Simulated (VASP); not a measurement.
# Cd2TeO3 (P-6m2) in VASP: a series of runs, part 2 of 3

VASP 6.6.1. The steps go on from the part before.

**3. Single point, PBE**

This run uses another cell than the first one, of 19.17 Å³/atom.

INCAR

```
ALGO = Normal
EDIFF = 1E-7
ENCUT = 520
GGA = PE
ISIF = 2
ISMEAR = 0
LASPH = True
LCHARG = False
LREAL = False
LWAVE = False
NBANDS = 33
NELM = 60
PREC = Accurate
SIGMA = 0.1
```

KPOINTS

```
k-points
0
Gamma
  6 6 2
```

POSCAR

```
Cd2TeO3
1.0
    4.0583960100      0.0000000000      0.0000000000
   -2.0291980100      3.5146740500      0.0000000000
    0.0000000000      0.0000000000      8.0626260000
Cd Te O
2 1 3
Direct
    0.0000000000      0.0000000000      0.2450700000
    0.0000000000      0.0000000000      0.7549300000
    0.3333333300      0.6666666700      0.0000000000
    0.3333333300      0.6666666700      0.5000000000
    0.6666666700      0.3333333300      0.0000000000
    0.6666666700      0.3333333300      0.5000000000
```

Potentials or basis: VASP PAW PBE potentials, release 64 (Cd, Te, O).

Launch:

```sh
$ cat potpaw_PBE.64/Cd/POTCAR potpaw_PBE.64/Te/POTCAR potpaw_PBE.64/O/POTCAR > POTCAR
$ mpirun -np 1 vasp_std > vasp.out
```

OUTCAR:

```text
EDIFF = 1E-7
   ENCUT = 520
   GGA = PE
   ISIF = 2
   ISMEAR = 0
   LASPH = True
   LREAL = False
   NELM = 60
   PREC = Accurate

 ion  position               nearest neighbor table
   1  0.000  0.000  0.245-   3 3.07   3 3.07   3 3.07
   2  0.000  0.000  0.755-   3 3.07   3 3.07   3 3.07
   3  0.333  0.667  0.000-   5 2.34   5 2.34   5 2.34   1 3.07   2 3.07   2 3.07   1 3.07   2 3.07
                             1 3.07
   4  0.333  0.667  0.500-
   5  0.667  0.333  0.000-   3 2.34   3 2.34   3 2.34
   6  0.667  0.333  0.500-

  LATTYP: Found a hexagonal cell.
 ALAT       =     4.0583960100
 C/A-ratio  =     1.9866533429

  Lattice vectors:

 A1 = (   4.0583960100,   0.0000000000,   0.0000000000)
 A2 = (  -2.0291980100,   3.5146740500,   0.0000000000)
 A3 = (   0.0000000000,   0.0000000000,   8.0626260000)

Analysis of symmetry for initial positions (statically):
=====================================================================
 Subroutine PRICEL returns:
 Original cell was already a primitive cell.

 Routine SETGRP: Setting up the symmetry group for a
 hexagonal supercell.

 Subroutine GETGRP returns: Found 12 space group operations
 (whereof 12 operations were pure point group operations)
 out of a pool of 24 trial point group operations.

The static configuration has the point symmetry D_3h.

Analysis of symmetry for dynamics (positions and initial velocities):
=====================================================================
 Subroutine PRICEL returns:
 Original cell was already a primitive cell.

 Routine SETGRP: Setting up the symmetry group for a
 hexagonal supercell.

[... 116 lines left out ...]
   ISMEAR =     0;   SIGMA  =   0.10  broadening in eV -4-tet -1-fermi 0-gaus
   EFERMI_NEDOS =   21; number of points for ismear=-14 and -15
   IALGO  =     38    algorithm
   IMIX   =      4    mixing-type and parameters
     AMIX     =   0.40;   BMIX     =  1.00
     AMIX_MAG =   1.60;   BMIX_MAG =  1.00
  volume/ion in A,a.u.               =      19.17       129.35
  Fermi-wavevector in a.u.,A,eV,Ry     =   1.223442  2.311969 20.365328  1.496809
  Thomas-Fermi vector in A             =   2.358552
   LORBIT       =      0    0 simple, 1 ext, 2 COOP (PROOUT), +10 PAW based schemes
   GGA     = PE    functional components
   LHFCALC =     F    Hartree Fock is set to
   AEXX    =    0.0000 exact exchange contribution
   IVDW    =     0    specifies the selected vdW correction
   LEPSILON=     F    determine dielectric tensor
   LRPA    =     F    only Hartree local field effects (RPA)
 non-spin polarized calculation
 Gauss-broadening in eV      SIGMA  =   0.10
  energy-cutoff  :      520.00
  volume of cell :      115.00
 maximum number of plane-waves:      3117
   NGX = 15   NGY = 15   NGZ = 29

 number of electron      48.0000013 magnetization

 Free energy of the ion-electron system (eV)
  ---------------------------------------------------
  ext. energy  EPLUGINS =         0.00000000
  ---------------------------------------------------
  free energy    TOTEN  =       -16.68934107 eV

  energy without entropy =      -16.67475711  energy(sigma->0) =      -16.68204909

 E-fermi :   2.1950     XC(G=0):  -9.8059

 val. band max:        2.1763411021   @ k =   0.1667  -0.0000   0.0000
 cond. band min:       2.2502011184   @ k =   0.0000   0.0000   0.0000
 fundamental gap:      0.0738600164
 Fermi energy:         2.1950212555

 k-point     1 :       0.0000    0.0000    0.0000
  band No.  band energies     occupation
      1     -16.0721      2.00000
      2     -14.6424      2.00000
      3     -12.5657      2.00000
      4      -8.2647      2.00000
      5      -6.0856      2.00000
      6      -6.0856      2.00000
[... 493 lines left out ...]
     32       7.8842      0.00000
     33       9.4165      0.00000

------------------------ aborting loop because EDIFF is reached ----------------------------------------

  FORCE on cell =-STRESS in cart. coord.  units (eV):
  Direction    XX          YY          ZZ          XY          YZ          ZX
  --------------------------------------------------------------------------------------
  -------------------------------------------------------------------------------------
  Total       -3.9403563     -3.9403563     -5.7826814      0.0000000      0.0000000      0.0000000
  in kB      -54.8946583    -54.8946585    -80.5608157      0.0000001      0.0000000      0.0000000
  external PRESSURE =     -63.4500442 kB  Pullay stress =       0.0000000 kB

 VOLUME and BASIS-vectors are now :
 -----------------------------------------------------------------------------
  energy-cutoff  :      520.00
  volume of cell :      115.00
      direct lattice vectors                 reciprocal lattice vectors
     4.058396010  0.000000000  0.000000000     0.246402765  0.142260703  0.000000000
    -2.029198010  3.514674050  0.000000000     0.000000000  0.284521405  0.000000000
     0.000000000  0.000000000  8.062626000     0.000000000  0.000000000  0.124029069

 POSITION                                       TOTAL-FORCE (eV/Angst)
 -----------------------------------------------------------------------------------
      0.00000      0.00000      1.97591         0.000000      0.000000      1.952431
      0.00000      0.00000      6.08672         0.000000      0.000000     -1.952431
     -0.00000      2.34312      0.00000         0.000000     -0.000000     -0.000000
     -0.00000      2.34312      4.03131        -0.000000      0.000000     -0.000000
      2.02920      1.17156      0.00000         0.000000      0.000000     -0.000000
      2.02920      1.17156      4.03131         0.000000      0.000000     -0.000000
 -----------------------------------------------------------------------------------
    total drift:                               -0.000021      0.000012      0.000000

  FREE ENERGIE OF THE ION-ELECTRON SYSTEM (eV)
  ---------------------------------------------------
  free  energy   TOTEN  =       -16.6893410687 eV

  energy  without entropy=      -16.6747571149  energy(sigma->0) =      -16.68204909
```

OSZICAR:

```text
N       E                     dE             d eps       ncg     rms          rms(c)
DAV:   1     0.349524294238E+03    0.34952E+03   -0.24137E+04   924   0.136E+03
DAV:   2     0.129620390671E+01   -0.34823E+03   -0.32516E+03  1070   0.338E+02
DAV:   3    -0.238960903922E+02   -0.25192E+02   -0.24449E+02  1030   0.925E+01
DAV:   4    -0.241456115464E+02   -0.24952E+00   -0.24896E+00  1025   0.947E+00
[... 10 lines left out ...]
DAV:  15    -0.166893418233E+02    0.92882E-05   -0.41183E-05   993   0.369E-02    0.105E-02
DAV:  16    -0.166893411420E+02    0.68126E-06   -0.40683E-06  1057   0.115E-02    0.444E-03
DAV:  17    -0.166893409714E+02    0.17065E-06   -0.35524E-07   996   0.360E-03    0.209E-03
DAV:  18    -0.166893410874E+02   -0.11598E-06   -0.21707E-07   829   0.256E-03    0.670E-04
DAV:  19    -0.166893410687E+02    0.18665E-07   -0.11994E-08   485   0.747E-04
   1 F= -.16689341E+02 E0= -.16682049E+02  d E =-.145840E-01
```

Wall time 2.2 min (1 thread of Intel Xeon 8259CL, shared host); peak memory 0.24 GiB.

Results:

```
Free energy            : -16.6893 eV
Pressure               : -6.3 GPa
Largest force          : 1.952 eV/Å
Band gap on the k mesh : zero (bands 24 and 25 overlap by 0.68 eV)
```

Forces in eV/Å, atoms in the order of the input:
```
Cd   0.000  0.000  1.952
Cd   0.000  0.000 -1.952
Te   0.000  0.000  0.000
O    0.000  0.000  0.000
O    0.000  0.000  0.000
O    0.000  0.000  0.000
```

Stress tensor (GPa, compression positive):
```
-5.49  0.00  0.00
 0.00 -5.49  0.00
 0.00  0.00 -8.06
```

Levels at points of the mesh, in eV from the Fermi level:
```tsv
k point	band 21	band 22	band 23	band 24	band 25	band 26	band 27	band 28
(0.00, 0.00, 0.00)	-1.21	-0.51	-0.03	0.06	0.06	0.59	0.59	3.47
(0.50, 0.00, 0.00)	-1.36	-0.70	-0.46	-0.06	0.82	0.88	2.43	2.52
(0.00, 0.00, 0.50)	-0.90	-0.10	0.16	0.16	0.48	0.48	0.70	1.76
(0.50, 0.00, 0.50)	-1.66	-1.17	-0.30	-0.03	0.87	0.88	2.40	2.67
```

Caveat: the k points lie up to 0.39 Å⁻¹ apart, too coarse for converged energies and pressures of a metal; semilocal functionals underestimate gaps, and a narrow one can read as zero; spin-orbit coupling is left out, which moves the levels of the heavy elements; forces of over 1 eV/Å act on the atoms, so gaps and moduli don't describe the material at rest.

[end of part 2 of 3]

The gap in the log of VASP goes by the Fermi energy; the results here count the filled bands.